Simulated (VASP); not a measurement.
# Rb2MgGaC6N6 (Fm-3m) in VASP: further runs, part 2 of 2

VASP 6.6.1.

## Step 3: Relaxation of cell and atoms, PBE

This run uses another cell than the first one, of 20.29 Å³/atom.

Contents of INCAR:

```
PREC     = Accurate       # precision mode
ENCUT    = 600            # plane-wave cutoff, eV
EDIFF    = 1E-7           # SCF threshold, eV
ISMEAR   = 0              # smearing method
SIGMA    = 0.1            # smearing width, eV
LREAL    = Auto         
LASPH    = T              # aspherical terms in the spheres
NELM     = 80             # most SCF steps
ALGO     = Normal         # electronic algorithm
ISIF     = 3              # what is computed and relaxed
LWAVE    = F              # write WAVECAR
LCHARG   = F              # write CHGCAR
GGA      = PE             # functional
IBRION   = 2              # ionic algorithm
NSW      = 100            # ionic steps
EDIFFG   = -0.01          # ionic threshold
```

Contents of KPOINTS:

```
regular mesh
0
Gamma
  6 6 6
```

Contents of POSCAR:

```
Rb2MgGaC6N6
1.0
    0.0000000000      5.4545729166      5.4545729166
    5.4545729166      0.0000000000      5.4545729166
    5.4545729166      5.4545729166      0.0000000000
Rb Mg Ga C N
2 1 1 6 6
Direct
    0.2500000000      0.2500000000      0.2500000000
    0.7500000000      0.7500000000      0.7500000000
    0.0000000000      0.0000000000      0.0000000000
    0.5000000000      0.5000000000      0.5000000000
    0.7935505894      0.2064494106      0.2064494106
    0.2064494106      0.7935505894      0.2064494106
    0.2064494106      0.2064494106      0.7935505894
    0.2064494106      0.7935505894      0.7935505894
    0.7935505894      0.2064494106      0.7935505894
    0.7935505894      0.7935505894      0.2064494106
    0.6853906557      0.3146093443      0.3146093443
    0.3146093443      0.6853906557      0.3146093443
    0.3146093443      0.3146093443      0.6853906557
    0.3146093443      0.6853906557      0.6853906557
    0.6853906557      0.3146093443      0.6853906557
    0.6853906557      0.6853906557      0.3146093443
```

Potentials or basis: VASP PAW PBE potentials, release 64 (Rb_sv, Mg, Ga_d, C, N).

Command:

```
cat potpaw_PBE.64/Rb_sv/POTCAR potpaw_PBE.64/Mg/POTCAR potpaw_PBE.64/Ga_d/POTCAR potpaw_PBE.64/C/POTCAR potpaw_PBE.64/N/POTCAR > POTCAR
mpirun -np 1 vasp_std > vasp.out
```

OUTCAR:

```text
PREC = Accurate
   ENCUT = 600
   EDIFF = 1E-7
   ISMEAR = 0
   LREAL = Auto
   LASPH = T
   NELM = 80
   ISIF = 3
   GGA = PE
   IBRION = 2
   NSW = 100
   EDIFFG = -0.01

 ion  position               nearest neighbor table
   1  0.250  0.250  0.250-   5 3.89   9 3.89  10 3.89   6 3.89   8 3.89  10 3.89   7 3.89   8 3.89
                             9 3.89   5 3.89   6 3.89   7 3.89   3 4.72   3 4.72   3 4.72   3 4.72
   2  0.750  0.750  0.750-   8 3.89   9 3.89  10 3.89   5 3.89   6 3.89  10 3.89   5 3.89   7 3.89
                             9 3.89   6 3.89   7 3.89   8 3.89   3 4.72   3 4.72   3 4.72   3 4.72
   3  0.000  0.000  0.000-   5 2.25   6 2.25   7 2.25   8 2.25   9 2.25  10 2.25   2 4.72   2 4.72
                             1 4.72   2 4.72   2 4.72   1 4.72   1 4.72   1 4.72
   4  0.500  0.500  0.500-  11 2.02  12 2.02  13 2.02  14 2.02  15 2.02  16 2.02
   5  0.794  0.206  0.206-  11 1.18   3 2.25   1 3.89   2 3.89   2 3.89   1 3.89
   6  0.206  0.794  0.206-  12 1.18   3 2.25   1 3.89   2 3.89   2 3.89   1 3.89
   7  0.206  0.206  0.794-  13 1.18   3 2.25   1 3.89   2 3.89   2 3.89   1 3.89
   8  0.206  0.794  0.794-  14 1.18   3 2.25   2 3.89   2 3.89   1 3.89   1 3.89
   9  0.794  0.206  0.794-  15 1.18   3 2.25   2 3.89   2 3.89   1 3.89   1 3.89
  10  0.794  0.794  0.206-  16 1.18   3 2.25   2 3.89   2 3.89   1 3.89   1 3.89
  11  0.685  0.315  0.315-   5 1.18   4 2.02
  12  0.315  0.685  0.315-   6 1.18   4 2.02
  13  0.315  0.315  0.685-   7 1.18   4 2.02
  14  0.315  0.685  0.685-   8 1.18   4 2.02
  15  0.685  0.315  0.685-   9 1.18   4 2.02
  16  0.685  0.685  0.315-  10 1.18   4 2.02

  LATTYP: Found a face centered cubic cell.
 ALAT       =    10.9091458332

  Lattice vectors:

 A1 = (   0.0000000000,   5.4545729166,   5.4545729166)
 A2 = (   5.4545729166,   0.0000000000,   5.4545729166)
 A3 = (   5.4545729166,   5.4545729166,   0.0000000000)

Analysis of symmetry for initial positions (statically):
=====================================================================
 Subroutine PRICEL returns:
 Original cell was already a primitive cell.

 Routine SETGRP: Setting up the symmetry group for a
 face centered cubic supercell.

 Subroutine GETGRP returns: Found 48 space group operations
 (whereof 48 operations were pure point group operations)
 out of a pool of 48 trial point group operations.

The static configuration has the point symmetry O_h .

Analysis of symmetry for dynamics (positions and initial velocities):
=====================================================================
 Subroutine PRICEL returns:
 Original cell was already a primitive cell.

 Routine SETGRP: Setting up the symmetry group for a
 face centered cubic supercell.

 Subroutine GETGRP returns: Found 48 space group operations
 (whereof 48 operations were pure point group operations)
 out of a pool of 48 trial point group operations.

The dynamic configuration has the point symmetry O_h .

 Subroutine INISYM returns: Found 48 space group operations
 (whereof 48 operations are pure point group operations),
 and found     1 'primitive' translations

----------------------------------------------------------------------------------------

                                     Primitive cell

  volume of cell :     324.5729

  direct lattice vectors                    reciprocal lattice vectors
     0.000000000  5.454572917  5.454572917    -0.091666205  0.091666205  0.091666205
     5.454572917  0.000000000  5.454572917     0.091666205 -0.091666205  0.091666205
     5.454572917  5.454572917  0.000000000     0.091666205  0.091666205 -0.091666205

  length of vectors
     7.713930996  7.713930996  7.713930996     0.158770525  0.158770525  0.158770525

  position of ions in fractional coordinates (direct lattice)
[... 59 lines left out ...]

 Found     16 irreducible k-points:

 Following reciprocal coordinates:
            Coordinates               Weight
  0.000000  0.000000  0.000000      1.000000
  0.166667  0.000000  0.000000      8.000000
  0.333333  0.000000  0.000000      8.000000
  0.500000  0.000000  0.000000      4.000000
  0.166667  0.166667  0.000000      6.000000
  0.333333  0.166667  0.000000     24.000000
[... 8 lines left out ...]
 -0.333333  0.333333  0.166667     24.000000
 -0.333333  0.500000  0.166667     12.000000
   k-points           NKPTS =     16   k-points in BZ     NKDIM =     16   number of bands    NBANDS=     52
   number of dos      NEDOS =    301   number of ions     NIONS =     16
   total plane-waves  NPLWV = 262144
   dimension x,y,z NGX =    64 NGY =   64 NGZ =   64
   dimension x,y,z NGXF=   128 NGYF=  128 NGZF=  128
   ions per type =               2   1   1   6   6
   NGX,Y,Z   is equivalent  to a cutoff of  13.79, 13.79, 13.79 a.u.
   NGXF,Y,Z  is equivalent  to a cutoff of  27.59, 27.59, 27.59 a.u.
 SYSTEM =  unknown system
   PREC   = accura    normal or accurate (medium, high low for compatibility)
   ISTART =      0    job   : 0-new  1-cont  2-samecut
   ICHARG =      2    charge: 1-file 2-atom 10-const
   ISPIN  =      1    spin polarized calculation?
   LNONCOLLINEAR =      F non collinear calculations
   LSORBIT =      F    spin-orbit coupling
   LASPH  =      T    aspherical Exc in radial PAW
   ENCUT  =  600.0 eV  44.10 Ry    6.64 a.u.  15.41 15.41 15.41*2*pi/ulx,y,z
   NELM   =     80;   NELMIN=  2; NELMDL= -5     # of ELM steps
   EDIFF  = 0.1E-06   stopping-criterion for ELM
   LREAL  =      T    real-space projection
   EDIFFG = -.1E-01   stopping-criterion for IOM
   NSW    =    100    number of steps for IOM
   IBRION =      2    ionic relax: 0-MD 1-quasi-New 2-CG
   NFREE  =      1    steps in history (QN), initial steepest desc. (CG)
   ISIF   =      3    stress and relaxation
   ISYM   =      2    0-nonsym 1-usesym 2-fastsym
   POTIM  = 0.5000    time-step for ionic-motion
   TEBEG  =    0.0;   TEEND  =   0.0 temperature during run
   PSTRESS=    0.0 pullay stress
   NELECT =      87.0000    total number of electrons
   NUPDOWN=      -1.0000    fix difference up-down
   EMIN   =  10.00;   EMAX   =-10.00  energy-range for DOS
   EFERMI =   0.00;   METHOD = LEGACY
   ISMEAR =     0;   SIGMA  =   0.10  broadening in eV -4-tet -1-fermi 0-gaus
   EFERMI_NEDOS =   21; number of points for ismear=-14 and -15
   IALGO  =     38    algorithm
   IMIX   =      4    mixing-type and parameters
     AMIX     =   0.40;   BMIX     =  1.00
     AMIX_MAG =   1.60;   BMIX_MAG =  1.00
  volume/ion in A,a.u.               =      20.29       136.90
  Fermi-wavevector in a.u.,A,eV,Ry     =   1.055546  1.994693 15.159303  1.114177
  Thomas-Fermi vector in A             =   2.190748
   LORBIT       =      0    0 simple, 1 ext, 2 COOP (PROOUT), +10 PAW based schemes
   GGA     = PE    functional components
   LHFCALC =     F    Hartree Fock is set to
   AEXX    =    0.0000 exact exchange contribution
   IVDW    =     0    specifies the selected vdW correction
   LEPSILON=     F    determine dielectric tensor
   LRPA    =     F    only Hartree local field effects (RPA)
 conjugate gradient relaxation of ions
 non-spin polarized calculation
 Gauss-broadening in eV      SIGMA  =   0.10
  energy-cutoff  :      600.00
  volume of cell :      324.57
 maximum number of plane-waves:     10850
 NGX is ok and might be reduce to    64

--------------------------------------- Ionic step        1  -------------------------------------------

 number of electron      87.0000001 magnetization

 Free energy of the ion-electron system (eV)
  ---------------------------------------------------
  ext. energy  EPLUGINS =         0.00000000
  ---------------------------------------------------
  free energy    TOTEN  =      -110.21632145 eV

  energy without entropy =     -110.18281211  energy(sigma->0) =     -110.19956678

------------------------ aborting loop because EDIFF is reached ----------------------------------------

  FORCE on cell =-STRESS in cart. coord.  units (eV):
  Direction    XX          YY          ZZ          XY          YZ          ZX
  --------------------------------------------------------------------------------------
  -------------------------------------------------------------------------------------
  Total        0.8883806      0.8883806      0.8883806     -0.0000000      0.0000000     -0.0000000
  in kB        4.3852806      4.3852806      4.3852806     -0.0000000      0.0000000     -0.0000000
  external PRESSURE =       4.3852806 kB  Pullay stress =       0.0000000 kB
[... 287 lines left out ...]
--------------------------------------- Ionic step        7  -------------------------------------------

 number of electron      87.0000000 magnetization

 Free energy of the ion-electron system (eV)
  ---------------------------------------------------
  ext. energy  EPLUGINS =         0.00000000
  ---------------------------------------------------
  free energy    TOTEN  =      -110.21993465 eV

  energy without entropy =     -110.18635208  energy(sigma->0) =     -110.20314337

 E-fermi :   2.9328     XC(G=0):  -7.5816

 val. band max:        2.9132112442   @ k =  -0.1667   0.1667   0.0000
 cond. band min:       2.9367018450   @ k =  -0.3333   0.5000   0.1667
 fundamental gap:      0.0234906008
 Fermi energy:         2.9327837050

 k-point     1 :       0.0000    0.0000    0.0000
  band No.  band energies     occupation
      1     -26.9346      2.00000
      2     -26.9335      2.00000
      3     -17.7560      2.00000
      4     -17.4491      2.00000
      5     -17.4491      2.00000
      6     -17.4491      2.00000
[... 912 lines left out ...]
  FREE ENERGIE OF THE ION-ELECTRON SYSTEM (eV)
  ---------------------------------------------------
  free  energy   TOTEN  =      -110.2199346497 eV

  energy  without entropy=     -110.1863520837  energy(sigma->0) =     -110.20314337

 reached required accuracy - stopping structural energy minimisation
```

Wall time 52 min (1 thread of Intel Xeon Platinum 8488C (Sapphire Rapids), shared host); peak memory 0.73 GiB.

What came out:

* Free energy: -110.2199 eV
* Relaxed volume: 20.33 Å³/atom
* Relaxed cell: a = 7.720 Å, b = 7.720 Å, c = 7.720 Å, α = 60.00°, β = 60.00°, γ = 60.00°
* Space group after relaxing (to 0.1 Å): Fm-3m (No. 225)
* Energy gained by relaxing: 0.2 meV/atom
* Ionic steps: 7
* Pressure after relaxing: 0.0 GPa
* Largest force after relaxing: 0.008 eV/Å
* Band gap on the k mesh: zero (an odd number of electrons rules out a gap without spin polarisation)

Forces on the atoms (eV/Å):
```
Rb   0.000  0.000  0.000
Rb   0.000  0.000  0.000
Mg   0.000  0.000  0.000
Ga   0.000  0.000  0.000
C   -0.008  0.000  0.000
C    0.000 -0.008  0.000
C    0.000  0.000 -0.008
C    0.008  0.000  0.000
C    0.000  0.008  0.000
C    0.000  0.000  0.008
N    0.004  0.000  0.000
N    0.000  0.004  0.000
N    0.000  0.000  0.004
N   -0.004  0.000  0.000
N    0.000 -0.004  0.000
N    0.000  0.000 -0.004
```

The path:
```
step  energy change (eV)  largest force (eV/Å)  pressure (GPa)  volume (Å³)
   1              0.0000                0.3548            0.44       324.57
   2              0.3195                3.2396           -3.26       327.19
   3             -0.0034                0.0308            0.06       324.81
   4             -0.0034                0.0233            0.07       324.80
   5             -0.0034                0.0163            0.08       324.80
   6             -0.0036                0.0104            0.02       325.16
   7             -0.0036                0.0077           -0.01       325.33
```

Final structure:
```
Rb Mg Ga C N
1.0
     0.00000    5.45882    5.45882
     5.45882    0.00000    5.45882
     5.45882    5.45882    0.00000
Rb Mg Ga C N
2 1 1 6 6
Direct
  0.25000 0.25000 0.25000
  0.75000 0.75000 0.75000
  0.00000 0.00000 0.00000
  0.50000 0.50000 0.50000
  0.79375 0.20625 0.20625
  0.20625 0.79375 0.20625
  0.20625 0.20625 0.79375
  0.20625 0.79375 0.79375
  0.79375 0.20625 0.79375
  0.79375 0.79375 0.20625
  0.68537 0.31463 0.31463
  0.31463 0.68537 0.31463
  0.31463 0.31463 0.68537
  0.31463 0.68537 0.68537
  0.68537 0.31463 0.68537
  0.68537 0.68537 0.31463
```

Levels at points of the mesh, in eV from the Fermi level:
```tsv
k point	band 40	band 41	band 42	band 43	band 44	band 45	band 46	band 47
(0.00, 0.00, 0.00)	-5.90	-5.90	-4.85	-4.85	-0.14	-0.14	-0.14	0.27
(0.50, 0.00, 0.00)	-5.45	-5.45	-5.17	-5.17	0.18	0.46	0.46	0.57
(0.50, 0.50, 0.00)	-5.78	-5.56	-5.45	-4.83	-0.16	0.81	0.94	0.94
```

Caveat: an odd number of electrons without spin polarisation forces a metal; a magnetic or distorted state may lie lower.

The gap in the log of VASP goes by the Fermi energy; the results here count the filled bands.